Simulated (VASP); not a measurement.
Crystal: Al2Cu.

```
CELL_PARAMETERS angstrom
-4.08926 -4.08926 5.78246
-4.08926 4.08926 -5.78246
4.08926 -4.08926 -5.78246
ATOMIC_POSITIONS crystal
Al 0.24742 0.37780 0.12719
Al 0.74683 0.37549 0.12429
Al 0.25007 0.87649 0.12445
Al 0.75144 0.87582 0.12936
Al 0.25019 0.37700 0.62922
Al 0.75178 0.37546 0.62583
Al 0.25146 0.87564 0.62569
Al 0.75528 0.87876 0.63247
Al 0.25115 0.12386 0.37203
Al 0.74710 0.12059 0.37536
Al 0.25128 0.62562 0.37883
Al 0.74890 0.62213 0.37722
Al 0.24800 0.12633 0.87181
Al 0.75476 0.12819 0.87326
Al 0.24823 0.62179 0.87274
Al 0.49458 0.74634 0.24680
Cu 0.75027 0.62793 0.87600
Cu 0.49945 0.24951 0.25005
Cu 0.00859 0.25714 0.25412
Cu 0.99781 0.74832 0.25241
Cu 0.49846 0.24870 0.75050
Cu 0.99847 0.24376 0.75026
Cu 0.49894 0.74689 0.74789
Cu 0.99529 0.74969 0.74797
```

| Property | Result |
| --- | --- |
| Program | VASP 6.6.1 |
| Task | relaxation of cell and atoms |
| Functional | PBE |
| Potentials or basis | VASP PAW PBE potentials, release 64 (Al, Cu) |
| Cutoff | 600 eV |
| k mesh | 2 × 2 × 2, shifted |
| Occupations | gaussian, width 0.1 eV |
| Spin | no spin polarisation |

At the start: pressure 2.6 GPa; volume 16.12 Å³/atom.

Question: Where does the relaxation end?

Answer: Over 18 steps the energy falls by 53.3 meV/atom and the volume is 16.50 Å³/atom (+2.4 %); space group Cm (No. 8, to 0.1 Å) before and after.

The path:
```
step  energy change (eV)  largest force (eV/Å)  pressure (GPa)  volume (Å³)
   1              0.0000                1.3107            2.57       386.78
   2             -0.4868                0.6637           -1.01       401.43
   3             -0.5227                0.5069           -2.10       406.81
   4             -0.7599                0.3424           -0.68       398.43
   5             -0.8301                0.4082            1.93       388.18
   6             -0.8418                0.3589            1.02       391.24
   7             -1.0462                0.4009            1.29       390.86
   8             -0.6890                0.6940            2.61       388.57
   9             -1.1382                0.4513            1.51       390.37
  10             -1.2322                0.2478           -0.89       400.47
  11             -1.2330                0.2650           -0.66       399.55
  12             -1.2645                0.1461           -0.14       397.04
  13             -1.2696                0.0878            0.17       395.60
  14             -1.2760                0.0691           -0.03       396.36
  15             -1.2768                0.0618           -0.13       396.75
  16             -1.2785                0.0462            0.07       395.89
  17             -1.2786                0.0468            0.10       395.70
  18             -1.2799                0.0366            0.01       396.09
```

Final structure:
```xyz
24
Lattice="-4.0294 -3.9677 6.2006 -4.0240 3.9678 -6.1953 4.0295 -3.9681 -6.2000" Properties=species:S:1:pos:R:3 pbc="T T T"
Al   -1.9407   -0.0019   -1.4567
Al   -4.1034   -1.8916    1.5469
Al   -3.9364    2.1611   -4.7753
Al   -6.1071   -0.0031   -1.3964
Al   -0.0742   -2.0821   -4.6548
Al   -1.9893   -3.9699   -1.6288
Al   -2.0229   -0.0032   -7.7908
Al   -3.9362   -2.1617   -4.7727
Al    0.0000   -2.0017   -1.5595
Al   -2.1285   -3.9697    1.4408
Al   -1.9267   -0.0031   -4.7572
Al   -4.0033   -2.0567   -1.4218
Al    1.9977   -3.9700   -4.5943
Al    0.0004   -5.9399   -1.5601
Al    0.0262   -1.9127   -7.6194
Al   -4.0472    0.0005   -3.1256
Cu   -1.9969   -3.9705   -4.6385
Cu   -1.9953   -1.9834    0.0166
Cu    0.0003   -0.0038   -3.1091
Cu   -2.0019    1.9526   -6.2407
Cu    0.0124   -3.9703   -3.0738
Cu   -1.9946   -5.9557    0.0164
Cu   -2.0034   -1.9590   -6.2412
Cu   -0.0023   -0.0017   -9.2599
```

Caveat: the k points lie up to 0.47 Å⁻¹ apart in the final cell, too coarse for converged energies and pressures of a metal.

The PBE cell relaxation behind this (24 atoms in its input) needed 1.8 h of wall time on one MPI rank of AMD EPYC 7R13 (Zen 3). The command was `mpirun -np 1 vasp_std > vasp.out`. The host was shared with other jobs.
